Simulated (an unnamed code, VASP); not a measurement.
## BiTe in VASP and in the unnamed code

Contents of POSCAR:

```
BiTe
1.0
    0.0000000000      3.6207773953      3.6207773953
    3.6207773953      0.0000000000      3.6207773953
    3.6207773953      3.6207773953      0.0000000000
Bi Te
1 1
Direct
    0.0000000000      0.0000000000      0.0000000000
    0.2500000000      0.2500000000      0.2500000000
```

File INCAR.step1:

```
SYSTEM = BiTe
PREC     = Accurate       ! precision mode
ENCUT    = 520            ! plane-wave cutoff, eV
ISMEAR   = 0              ! smearing method
SIGMA    = 0.05           ! smearing width, eV
LREAL    = .FALSE.        ! projectors in reciprocal space
LASPH    = .TRUE.         ! aspherical terms in the spheres
NELM     = 80             ! most SCF steps
NBANDS   = 18             ! bands
GGA      = PE             ! functional
ALGO     = Normal         ! electronic algorithm
EDIFF    = 1E-4           ! SCF threshold, eV
LWAVE    = .TRUE.         ! write WAVECAR
LCHARG   = .FALSE.        ! write CHGCAR
```

Contents of INCAR.step2:

```
SYSTEM = BiTe
PREC     = Accurate       ! precision mode
ENCUT    = 520            ! plane-wave cutoff, eV
EDIFF    = 1E-7           ! SCF threshold, eV
ISMEAR   = 0              ! smearing method
SIGMA    = 0.05           ! smearing width, eV
LREAL    = .FALSE.        ! projectors in reciprocal space
LASPH    = .TRUE.         ! aspherical terms in the spheres
NELM     = 80             ! most SCF steps
ALGO     = Normal         ! electronic algorithm
ISIF     = 2              ! what is computed and relaxed
LWAVE    = .FALSE.        ! write WAVECAR
LCHARG   = .FALSE.        ! write CHGCAR
METAGGA  = R2SCAN         ! meta-GGA
LMIXTAU  = .TRUE.       
NBANDS   = 18             ! bands
ISTART   = 1
```

Contents of KPOINTS:

```
regular mesh
0
G
  8 8 8
  0 0 0
```

Input for the unnamed code:

```yaml
crystal:
  lattice:
    - [0.0, 3.6207773953, 3.6207773953]
    - [3.6207773953, 0.0, 3.6207773953]
    - [3.6207773953, 3.6207773953, 0.0]
  atoms:
    - { symbol: Bi, position: [0.0, 0.0, 0.0] }
    - { symbol: Te, position: [0.25, 0.25, 0.25] }
basis:
  ecutwfc: 500
  ecutrho_ratio: 4
kpoints:
  mp_grid: { grid: [8, 8, 8] }
hamiltonian:
  xc: r2scan
scf:
  occupations: { method: gaussian, width: 0.05 }
output:
  forces: true
  stress: true
  eigenvalues: true
```

Alike in both runs: task single point; functional r2SCAN; k mesh 8 × 8 × 8; occupations gaussian, width 0.05 eV; no spin polarisation.

|  | VASP | unnamed code |
| --- | --- | --- |
| version | VASP 6.6.1 | unnamed code |
| potentials or method | VASP PAW PBE potentials, release 64 (Bi_d, Te) | scalar-relativistic, plane waves, PAW |
| plane-wave cutoff (eV) | 520 | 500 |
| valence electrons in the cell | 21 | 31 |

```tsv
	VASP	unnamed code	unnamed code less VASP
gap on the k mesh at the Fermi level (eV)	none	none	-
pressure (GPa)	-0.6	-0.6	+0.02
```

VASP's potentials were made for PBE, not for r2SCAN. A gap of «none» marks a metal or a gap that the smearing closes. VASP's potentials hold 21 valence electrons a cell and the unnamed code's 31, so a difference there can come from the potentials and not from the codes.

Spin-orbit coupling is off throughout.

Run times:

- unnamed code: 6.6 s of wall time on 2 threads of an Arm Neoverse V1, started by `dft run input.yaml --threads 2 --pin off --max-ram 2662MiB --backend cpu --events-out ev --progress --plain --runs-dir out`.

Each time is that of a single run on a shared host, so it is rough. A run may also have computed things that aren't shown. The unnamed code was a development build. These times show the scale of the cost.
